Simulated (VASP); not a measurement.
# SnSeS in VASP: a series of runs

Runs on SnSeS. Level: PBE+D3(BJ). Tasks: single point.

All numbers are computed with VASP 6.6.1; they aren't measurements. Logs are shortened: lines on timing, memory, paths and dates and some standing lists are left out, and cuts for length are marked.

### 1 The cell of the first run

The cell holds a slab with vacuum, 3 atoms: a = 3.747 Å, b = 3.747 Å, c = 32.000 Å, α = 90.00°, β = 90.00°, γ = 120.00°.

### 2 Single point, PBE+D3(BJ)

The input, INCAR:

```
PREC = Accurate
ENCUT = 400
EDIFF = 1E-6
ISMEAR = 0
SIGMA = 0.1
LREAL = False
LASPH = True
NELM = 120
ALGO = Normal
ISIF = 2
LWAVE = False
LCHARG = True
LDIPOL = True
IDIPOL = 3
DIPOL = 0.5 0.5 0.500
GGA = PE
IVDW = 12
LELF = True
LVHAR = True
LVACPOTAV = True
NBANDS = 20
GGA_COMPAT = False
NELMDL = -8
```

The input, KPOINTS:

```
regular mesh
0
Gamma
  6 6 1
```

The input, POSCAR:

```
SnSeS
1.0
    3.7473834278      0.0000000000      0.0000000000
   -1.8736917139      3.2453292462      0.0000000000
    0.0000000000      0.0000000000     32.0000000000
Sn S Se
1 1 1
Direct
    0.0000000000      0.0000000000      0.5016219956
    0.3333333333      0.6666666667      0.5473322610
    0.6666666667      0.3333333333      0.4510457434
```

Potentials or basis: VASP PAW PBE potentials, release 64 (Sn_d, S, Se).

Command:

```bash
$ cat potpaw_PBE.64/Sn_d/POTCAR potpaw_PBE.64/S/POTCAR potpaw_PBE.64/Se/POTCAR > POTCAR
$ mpirun -np 1 vasp_std > vasp.out
```

OUTCAR:

```text
PREC = Accurate
   ENCUT = 400
   EDIFF = 1E-6
   ISMEAR = 0
   LREAL = False
   LASPH = True
   NELM = 120
   ISIF = 2
   GGA = PE
   IVDW = 12
   NELMDL = -8
 IVDW          = 12

 ion  position               nearest neighbor table
   1  0.000  0.000  0.502-   2 2.61   2 2.61   2 2.61   3 2.70   3 2.70   3 2.70
   2  0.333  0.667  0.547-   1 2.61   1 2.61   1 2.61
   3  0.667  0.333  0.451-   1 2.70   1 2.70   1 2.70

  LATTYP: Found a hexagonal cell.
 ALAT       =     3.7473834278
 C/A-ratio  =     8.5392916462

  Lattice vectors:

 A1 = (   3.7473834278,   0.0000000000,   0.0000000000)
 A2 = (  -1.8736917139,   3.2453292462,   0.0000000000)
 A3 = (   0.0000000000,   0.0000000000,  32.0000000000)

Analysis of symmetry for initial positions (statically):
=====================================================================
 Subroutine PRICEL returns:
 Original cell was already a primitive cell.

 Routine SETGRP: Setting up the symmetry group for a
 hexagonal supercell.

 Subroutine GETGRP returns: Found  6 space group operations
 (whereof  6 operations were pure point group operations)
 out of a pool of 24 trial point group operations.

The static configuration has the point symmetry C_3v.

Analysis of symmetry for dynamics (positions and initial velocities):
=====================================================================
 Subroutine PRICEL returns:
 Original cell was already a primitive cell.

 Routine SETGRP: Setting up the symmetry group for a
 hexagonal supercell.

 Subroutine GETGRP returns: Found  6 space group operations
 (whereof  6 operations were pure point group operations)
 out of a pool of 24 trial point group operations.

The dynamic configuration has the point symmetry C_3v.

 Subroutine INISYM returns: Found  6 space group operations
 (whereof  6 operations are pure point group operations),
 and found     1 'primitive' translations

----------------------------------------------------------------------------------------

                                     Primitive cell

  volume of cell :     389.1678

  direct lattice vectors                    reciprocal lattice vectors
     3.747383428  0.000000000  0.000000000     0.266852864  0.154067573  0.000000000
    -1.873691714  3.245329246  0.000000000     0.000000000  0.308135146  0.000000000
     0.000000000  0.000000000 32.000000000     0.000000000  0.000000000  0.031250000

  length of vectors
     3.747383428  3.747383428 32.000000000     0.308135146  0.308135146  0.031250000

  position of ions in fractional coordinates (direct lattice)
     0.000000000  0.000000000  0.501621996
     0.333333333  0.666666667  0.547332261
     0.666666667  0.333333333  0.451045743

  ion indices of the primitive-cell ions
   primitive index   ion index
                 1           1
                 2           2
                 3           3

----------------------------------------------------------------------------------------

 KPOINTS: regular mesh

Automatic generation of k-mesh.
 Grid dimensions read from file:
 generate k-points for:    6    6    1

 Generating k-lattice:

  Cartesian coordinates                     Fractional coordinates (reciprocal lattice)
     0.044475477  0.025677929  0.000000000     0.166666667  0.000000000  0.000000000
     0.000000000  0.051355858  0.000000000     0.000000000  0.166666667  0.000000000
     0.000000000  0.000000000  0.031250000     0.000000000  0.000000000  1.000000000

  Length of vectors
     0.051355858  0.051355858  0.031250000

  Shift w.r.t. Gamma in fractional coordinates (k-lattice)
     0.000000000  0.000000000  0.000000000

 Subroutine IBZKPT returns following result:
 ===========================================

 Found      7 irreducible k-points:

 Following reciprocal coordinates:
            Coordinates               Weight
  0.000000  0.000000  0.000000      1.000000
  0.166667  0.000000  0.000000      6.000000
  0.333333  0.000000  0.000000      6.000000
  0.500000  0.000000  0.000000      3.000000
  0.166667  0.166667  0.000000      6.000000
  0.333333  0.166667  0.000000     12.000000
  0.333333  0.333333  0.000000      2.000000
   k-points           NKPTS =      7   k-points in BZ     NKDIM =      7   number of bands    NBANDS=     20
   number of dos      NEDOS =    301   number of ions     NIONS =      3
   total plane-waves  NPLWV = 120960
   dimension x,y,z NGX =    24 NGY =   24 NGZ =  210
   dimension x,y,z NGXF=    48 NGYF=   48 NGZF=  420
   ions per type =               1   1   1
   NGX,Y,Z   is equivalent  to a cutoff of  10.65, 10.65, 10.91 a.u.
   NGXF,Y,Z  is equivalent  to a cutoff of  21.29, 21.29, 21.82 a.u.
 SYSTEM =  unknown system
   PREC   = accura    normal or accurate (medium, high low for compatibility)
   ISTART =      0    job   : 0-new  1-cont  2-samecut
   ICHARG =      2    charge: 1-file 2-atom 10-const
   ISPIN  =      1    spin polarized calculation?
   LNONCOLLINEAR =      F non collinear calculations
   LSORBIT =      F    spin-orbit coupling
   LASPH  =      T    aspherical Exc in radial PAW
   ENCUT  =  400.0 eV  29.40 Ry    5.42 a.u.   6.11  6.11 52.18*2*pi/ulx,y,z
   NELM   =    120;   NELMIN=  2; NELMDL= -8     # of ELM steps
   EDIFF  = 0.1E-05   stopping-criterion for ELM
   LREAL  =      F    real-space projection
   EDIFFG = 0.1E-04   stopping-criterion for IOM
   NSW    =      0    number of steps for IOM
   IBRION =     -1    ionic relax: 0-MD 1-quasi-New 2-CG
   NFREE  =      0    steps in history (QN), initial steepest desc. (CG)
   ISIF   =      2    stress and relaxation
   ISYM   =      2    0-nonsym 1-usesym 2-fastsym
   POTIM  = 0.5000    time-step for ionic-motion
   TEBEG  =    0.0;   TEEND  =   0.0 temperature during run
   PSTRESS=    0.0 pullay stress
   NELECT =      26.0000    total number of electrons
   NUPDOWN=      -1.0000    fix difference up-down
   EMIN   =  10.00;   EMAX   =-10.00  energy-range for DOS
   EFERMI =   0.00;   METHOD = LEGACY
   ISMEAR =     0;   SIGMA  =   0.10  broadening in eV -4-tet -1-fermi 0-gaus
   EFERMI_NEDOS =   21; number of points for ismear=-14 and -15
   IALGO  =     38    algorithm
   IMIX   =      4    mixing-type and parameters
     AMIX     =   0.40;   BMIX     =  1.00
     AMIX_MAG =   1.60;   BMIX_MAG =  1.00
  volume/ion in A,a.u.               =     129.72       875.41
  Fermi-wavevector in a.u.,A,eV,Ry     =   0.664284  1.255314  6.003883  0.441273
  Thomas-Fermi vector in A             =   1.737924
   LORBIT       =      0    0 simple, 1 ext, 2 COOP (PROOUT), +10 PAW based schemes
   GGA     = PE    functional components
   LHFCALC =     F    Hartree Fock is set to
   AEXX    =    0.0000 exact exchange contribution
   IVDW    =    12    specifies the selected vdW correction
   LEPSILON=     F    determine dielectric tensor
   LRPA    =     F    only Hartree local field effects (RPA)
 non-spin polarized calculation
 Gauss-broadening in eV      SIGMA  =   0.10
  energy-cutoff  :      400.00
  volume of cell :      389.17
 maximum number of plane-waves:      7112
   NGX = 13   NGY = 13   NGZ =105

 number of electron      26.0000008 magnetization

 dipolmoment           0.000000      0.000000      0.021414 electrons x Angstroem

 Free energy of the ion-electron system (eV)
  ---------------------------------------------------
  ext. energy  EPLUGINS =         0.00000000
  ---------------------------------------------------
  free energy    TOTEN  =       -12.47983100 eV

  energy without entropy =      -12.47983100  energy(sigma->0) =      -12.47983100

 E-fermi :  -3.6651     XC(G=0):  -2.1399

 val. band max:       -4.1591214912   @ k =   0.0000   0.0000   0.0000
 cond. band min:      -3.2270128426   @ k =   0.5000   0.0000   0.0000
 fundamental gap:      0.9321086485
 Fermi energy:        -3.6650525640

 k-point     1 :       0.0000    0.0000    0.0000
  band No.  band energies     occupation
      1     -25.3455      2.00000
      2     -25.3455      2.00000
      3     -25.3082      2.00000
      4     -25.2909      2.00000
      5     -25.2909      2.00000
      6     -17.8041      2.00000
[... 12 lines left out ...]
     19       1.7491      0.00000
     20       1.9740      0.00000

 k-point     2 :       0.1667    0.0000    0.0000
  band No.  band energies     occupation
      1     -25.3581      2.00000
      2     -25.3340      2.00000
      3     -25.3018      2.00000
      4     -25.2960      2.00000
      5     -25.2897      2.00000
      6     -17.5240      2.00000
[... 12 lines left out ...]
     19       2.1925      0.00000
     20       2.4150      0.00000

 k-point     3 :       0.3333    0.0000    0.0000
  band No.  band energies     occupation
      1     -25.3880      2.00000
      2     -25.3206      2.00000
      3     -25.3139      2.00000
      4     -25.2775      2.00000
      5     -25.2765      2.00000
      6     -16.7791      2.00000
[... 12 lines left out ...]
     19       2.9299      0.00000
     20       3.3753      0.00000

 k-point     4 :       0.5000    0.0000    0.0000
  band No.  band energies     occupation
      1     -25.4039      2.00000
      2     -25.3198      2.00000
      3     -25.3189      2.00000
      4     -25.2663      2.00000
      5     -25.2659      2.00000
      6     -16.1418      2.00000
[... 12 lines left out ...]
     19       4.5668      0.00000
     20       4.7056      0.00000

 k-point     5 :       0.1667    0.1667    0.0000
  band No.  band energies     occupation
      1     -25.3725      2.00000
      2     -25.3301      2.00000
      3     -25.3051      2.00000
      4     -25.2937      2.00000
      5     -25.2760      2.00000
      6     -17.0050      2.00000
[... 12 lines left out ...]
     19       2.8260      0.00000
     20       3.1763      0.00000

 k-point     6 :       0.3333    0.1667    0.0000
  band No.  band energies     occupation
      1     -25.3873      2.00000
      2     -25.3319      2.00000
      3     -25.3100      2.00000
      4     -25.2802      2.00000
      5     -25.2660      2.00000
      6     -16.2164      2.00000
[... 12 lines left out ...]
     19       3.9482      0.00000
     20       4.4141      0.00000

 k-point     7 :       0.3333    0.3333    0.0000
  band No.  band energies     occupation
      1     -25.3628      2.00000
      2     -25.3599      2.00000
      3     -25.2915      2.00000
      4     -25.2908      2.00000
      5     -25.2702      2.00000
      6     -15.7342      2.00000
[... 12 lines left out ...]
     19       4.3931      0.00000
     20       4.7841      0.00000

------------------------ aborting loop because EDIFF is reached ----------------------------------------

 vacuum level on the upper side and lower side of the slab       (xc-potential included)        -0.034        -0.237

 Edisp (eV)   -0.72596

 E8    (eV) :    -0.3292

  FORCE on cell =-STRESS in cart. coord.  units (eV):
  Direction    XX          YY          ZZ          XY          YZ          ZX
  --------------------------------------------------------------------------------------
  -------------------------------------------------------------------------------------
  Total      -0.01064    -0.01064    -0.01334    -0.00000    -0.00000     0.00000
  in kB      -0.04380    -0.04380    -0.05493    -0.00000    -0.00000     0.00000
  external pressure =       -0.05 kB  Pullay stress =        0.00 kB

 VOLUME and BASIS-vectors are now :
 -----------------------------------------------------------------------------
  energy-cutoff  :      400.00
  volume of cell :      389.17
      direct lattice vectors                 reciprocal lattice vectors
     3.747383428  0.000000000  0.000000000     0.266852864  0.154067573  0.000000000
    -1.873691714  3.245329246  0.000000000     0.000000000  0.308135146  0.000000000
     0.000000000  0.000000000 32.000000000     0.000000000  0.000000000  0.031250000

 POSITION                                       TOTAL-FORCE (eV/Angst)
 -----------------------------------------------------------------------------------
      0.00000      0.00000     16.05190        -0.000000      0.000000      0.021215
     -0.00000      2.16355     17.51463         0.000000      0.000000     -0.006066
      1.87369      1.08178     14.43346         0.000000      0.000000     -0.015149
 -----------------------------------------------------------------------------------
    total drift:                               -0.000000     -0.000000      0.002060

  FREE ENERGIE OF THE ION-ELECTRON SYSTEM (eV)
  ---------------------------------------------------
  free  energy   TOTEN  =       -13.2057871027 eV

  energy  without entropy=      -13.2057871026  energy(sigma->0) =      -13.20578710

 vacuum level on the upper side and lower side of the slab         2.140         1.822
```

Run time: 2.2 min. Hardware: 1 thread of Intel Xeon (Emerald Rapids), shared host; peak memory 0.36 GiB.

What came out:

| Item | Value |
| --- | --- |
| Free energy | -13.2058 eV |
| Largest force | 0.021 eV/Å |
| Band gap on the k mesh | 0.93 eV (least direct gap 1.38 eV) |
| Dispersion energy per atom | -0.242 eV |
| Ionisation potential of the upper face | 6.30 eV |

Forces on the atoms (eV/Å):
```
Sn   0.000  0.000  0.021
S    0.000  0.000 -0.006
Se   0.000  0.000 -0.015
```

Levels at points of the mesh, in eV from the valence-band top:
```tsv
k point	band 9	band 10	band 11	band 12	band 13	band 14	band 15	band 16	band 17	band 18
(0.00, 0.00, 0.00)	-1.22	-0.93	-0.93	0.00	0.00	1.73	3.31	4.83	4.83	5.61
(0.50, 0.00, 0.00)	-4.54	-2.46	-2.39	-0.83	-0.45	0.93	4.22	5.59	5.81	5.99
```

Caveat: spin-orbit coupling is left out, which moves the levels of the heavy elements.

[end of part 1 of 2]
